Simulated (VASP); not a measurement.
# Si2Ni (Fm-3m) in VASP: single point with PBE

Aim: the single point of Si2Ni with PBE.

All numbers are computed with VASP 6.6.1; they aren't measurements. Logs are shortened: lines on timing, memory, paths and dates and some standing lists are left out, and cuts for length are marked.

### Step 1. The cell of the first run

The structure is cubic, space group Fm-3m (No. 225). The conventional cell has a = 5.447 Å, b = 5.447 Å, c = 5.447 Å, α = 90.00°, β = 90.00°, γ = 90.00°. Si (site symmetry -43m) has 4 Ni at 2.36 Å and 6 Si at 2.72 Å within 3.1 Å. Ni (site symmetry m-3m) has 8 Si at 2.36 Å within 3.1 Å.

### Step 2. Single point, PBE

INCAR

```
SYSTEM = Si2Ni
PREC     = Accurate       ! precision mode
ENCUT    = 600            ! plane-wave cutoff, eV
EDIFF    = 1E-6           ! SCF threshold, eV
ISMEAR   = 0              ! smearing method
SIGMA    = 0.1            ! smearing width, eV
LREAL    = .FALSE.        ! projectors in reciprocal space
LASPH    = .TRUE.         ! aspherical terms in the spheres
NELM     = 120            ! most SCF steps
ALGO     = Normal         ! electronic algorithm
ISIF     = 2              ! what is computed and relaxed
LWAVE    = .FALSE.        ! write WAVECAR
LCHARG   = .TRUE.         ! write CHGCAR
GGA      = PE             ! functional
LELF     = .TRUE.         ! ELF
LVHAR    = .TRUE.       
NBANDS   = 16             ! bands
GGA_COMPAT= .FALSE.
```

KPOINTS

```
regular mesh
0
G
  14 14 14
  0 0 0
```

POSCAR

```
Si2Ni
1.0
    0.0000000000      2.7234253306      2.7234253306
    2.7234253306      0.0000000000      2.7234253306
    2.7234253306      2.7234253306      0.0000000000
Si Ni
2 1
Direct
    0.2500000000      0.2500000000      0.2500000000
    0.7500000000      0.7500000000      0.7500000000
    0.0000000000      0.0000000000      0.0000000000
```

Potentials or basis: VASP PAW PBE potentials, release 64 (Si, Ni).

Launch:

```bash
$ cat potpaw_PBE.64/Si/POTCAR potpaw_PBE.64/Ni/POTCAR > POTCAR
$ mpirun -np 1 vasp_std > vasp.out
```

OUTCAR:

```text
SYSTEM = Si2Ni
   PREC = Accurate
   ENCUT = 600
   EDIFF = 1E-6
   ISMEAR = 0
   LREAL = .FALSE.
   LASPH = .TRUE.
   NELM = 120
   ISIF = 2
   GGA = PE

 ion  position               nearest neighbor table
   1  0.250  0.250  0.250-   3 2.36   3 2.36   3 2.36   3 2.36   2 2.72   2 2.72   2 2.72   2 2.72
                             2 2.72   2 2.72
   2  0.750  0.750  0.750-   3 2.36   3 2.36   3 2.36   3 2.36   1 2.72   1 2.72   1 2.72   1 2.72
                             1 2.72   1 2.72
   3  0.000  0.000  0.000-   1 2.36   2 2.36   2 2.36   2 2.36   2 2.36   1 2.36   1 2.36   1 2.36

  LATTYP: Found a face centered cubic cell.
 ALAT       =     5.4468506612

  Lattice vectors:

 A1 = (   0.0000000000,   2.7234253306,   2.7234253306)
 A2 = (   2.7234253306,   0.0000000000,   2.7234253306)
 A3 = (   2.7234253306,   2.7234253306,   0.0000000000)

Analysis of symmetry for initial positions (statically):
=====================================================================
 Subroutine PRICEL returns:
 Original cell was already a primitive cell.

 Routine SETGRP: Setting up the symmetry group for a
 face centered cubic supercell.

 Subroutine GETGRP returns: Found 48 space group operations
 (whereof 48 operations were pure point group operations)
 out of a pool of 48 trial point group operations.

The static configuration has the point symmetry O_h .

Analysis of symmetry for dynamics (positions and initial velocities):
=====================================================================
 Subroutine PRICEL returns:
 Original cell was already a primitive cell.

 Routine SETGRP: Setting up the symmetry group for a
 face centered cubic supercell.

 Subroutine GETGRP returns: Found 48 space group operations
 (whereof 48 operations were pure point group operations)
 out of a pool of 48 trial point group operations.

The dynamic configuration has the point symmetry O_h .

 Subroutine INISYM returns: Found 48 space group operations
 (whereof 48 operations are pure point group operations),
 and found     1 'primitive' translations

----------------------------------------------------------------------------------------

                                     Primitive cell

  volume of cell :      40.3995

  direct lattice vectors                    reciprocal lattice vectors
     0.000000000  2.723425331  2.723425331    -0.183592329  0.183592329  0.183592329
     2.723425331  0.000000000  2.723425331     0.183592329 -0.183592329  0.183592329
     2.723425331  2.723425331  0.000000000     0.183592329  0.183592329 -0.183592329

  length of vectors
[... 88 lines left out ...]
   IBRION =     -1    ionic relax: 0-MD 1-quasi-New 2-CG
   NFREE  =      0    steps in history (QN), initial steepest desc. (CG)
   ISIF   =      2    stress and relaxation
   ISYM   =      2    0-nonsym 1-usesym 2-fastsym
   POTIM  = 0.5000    time-step for ionic-motion
   TEBEG  =    0.0;   TEEND  =   0.0 temperature during run
   PSTRESS=    0.0 pullay stress
   NELECT =      18.0000    total number of electrons
   NUPDOWN=      -1.0000    fix difference up-down
   EMIN   =  10.00;   EMAX   =-10.00  energy-range for DOS
   EFERMI =   0.00;   METHOD = LEGACY
   ISMEAR =     0;   SIGMA  =   0.10  broadening in eV -4-tet -1-fermi 0-gaus
   EFERMI_NEDOS =   21; number of points for ismear=-14 and -15
   IALGO  =     38    algorithm
   IMIX   =      4    mixing-type and parameters
     AMIX     =   0.40;   BMIX     =  1.00
     AMIX_MAG =   1.60;   BMIX_MAG =  1.00
  volume/ion in A,a.u.               =      13.47        90.88
  Fermi-wavevector in a.u.,A,eV,Ry     =   1.250375  2.362866 21.271852  1.563437
  Thomas-Fermi vector in A             =   2.384372
   LORBIT       =      0    0 simple, 1 ext, 2 COOP (PROOUT), +10 PAW based schemes
   GGA     = PE    functional components
   LHFCALC =     F    Hartree Fock is set to
   AEXX    =    0.0000 exact exchange contribution
   IVDW    =     0    specifies the selected vdW correction
   LEPSILON=     F    determine dielectric tensor
   LRPA    =     F    only Hartree local field effects (RPA)
 non-spin polarized calculation
 Gauss-broadening in eV      SIGMA  =   0.10
  energy-cutoff  :      600.00
  volume of cell :       40.40
 maximum number of plane-waves:      1369
   NGX = 15   NGY = 15   NGZ = 15

 number of electron      17.9999998 magnetization

 Free energy of the ion-electron system (eV)
  ---------------------------------------------------
  ext. energy  EPLUGINS =         0.00000000
  ---------------------------------------------------
  free energy    TOTEN  =       -17.37209515 eV

  energy without entropy =      -17.36803876  energy(sigma->0) =      -17.37006695

 E-fermi :  10.1376     XC(G=0): -11.4830

 val. band max:       10.0557518250   @ k =   0.4286   0.2857   0.0000
 cond. band min:      10.1573239432   @ k =  -0.4286   0.4286   0.0714
 fundamental gap:      0.1015721182
 Fermi energy:        10.1375992432

 k-point     1 :       0.0000    0.0000    0.0000
  band No.  band energies     occupation
      1      -3.5165      2.00000
      2       5.0707      2.00000
      3       5.0707      2.00000
      4       5.0707      2.00000
      5       6.7413      2.00000
      6       6.7413      2.00000
[... 433 lines left out ...]
      3       5.2252      2.00000
      4       5.2709      2.00000
      5       6.2191      2.00000
      6       6.8667      2.00000
[... 8 lines left out ...]
     15      17.1620      0.00000
     16      17.3740      0.00000

 [... further k-points ...]

------------------------ aborting loop because EDIFF is reached ----------------------------------------

  FORCE on cell =-STRESS in cart. coord.  units (eV):
  Direction    XX          YY          ZZ          XY          YZ          ZX
  --------------------------------------------------------------------------------------
  -------------------------------------------------------------------------------------
  Total       -0.0416938     -0.0416938     -0.0416938      0.0000000      0.0000000     -0.0000000
  in kB       -1.6535073     -1.6535073     -1.6535073      0.0000000      0.0000000     -0.0000000
  external PRESSURE =      -1.6535073 kB  Pullay stress =       0.0000000 kB

 VOLUME and BASIS-vectors are now :
 -----------------------------------------------------------------------------
  energy-cutoff  :      600.00
  volume of cell :       40.40
      direct lattice vectors                 reciprocal lattice vectors
     0.000000000  2.723425331  2.723425331    -0.183592329  0.183592329  0.183592329
     2.723425331  0.000000000  2.723425331     0.183592329 -0.183592329  0.183592329
     2.723425331  2.723425331  0.000000000     0.183592329  0.183592329 -0.183592329

 POSITION                                       TOTAL-FORCE (eV/Angst)
 -----------------------------------------------------------------------------------
      1.36171      1.36171      1.36171         0.000000      0.000000     -0.000000
      4.08514      4.08514      4.08514        -0.000000     -0.000000      0.000000
      0.00000      0.00000      0.00000         0.000000     -0.000000     -0.000000
 -----------------------------------------------------------------------------------
    total drift:                                0.000000     -0.000000      0.000000

  FREE ENERGIE OF THE ION-ELECTRON SYSTEM (eV)
  ---------------------------------------------------
  free  energy   TOTEN  =       -17.3720951470 eV

  energy  without entropy=      -17.3680387609  energy(sigma->0) =      -17.37006695
```

It took 52 s on 1 thread of Intel Xeon (Emerald Rapids), shared host; peak memory 0.23 GiB.

Results:

| Property | Result |
| --- | --- |
| Free energy | -17.3721 eV |
| Pressure | -0.2 GPa |
| Band gap on the k mesh | zero (bands 9 and 10 overlap by 2.14 eV) |

Levels at points of the mesh, in eV from the Fermi level:
| k point | band 5 | band 6 | band 7 | band 8 | band 9 | band 10 | band 11 | band 12 | band 13 | band 14 |
| --- | --- | --- | --- | --- | --- | --- | --- | --- | --- | --- |
| (0.00, 0.00, 0.00) | -3.40 | -3.40 | -0.49 | 1.66 | 1.66 | 1.66 | 2.31 | 2.31 | 2.31 | 4.66 |
| (0.50, 0.00, 0.00) | -3.61 | -3.22 | -3.22 | -1.40 | -1.40 | 1.74 | 1.78 | 1.78 | 2.47 | 9.13 |
| (0.50, 0.50, 0.00) | -4.43 | -3.49 | -3.49 | -3.33 | -3.01 | -0.46 | 1.45 | 7.73 | 8.11 | 8.11 |

The gap in the log of VASP goes by the Fermi energy; the results here count the filled bands.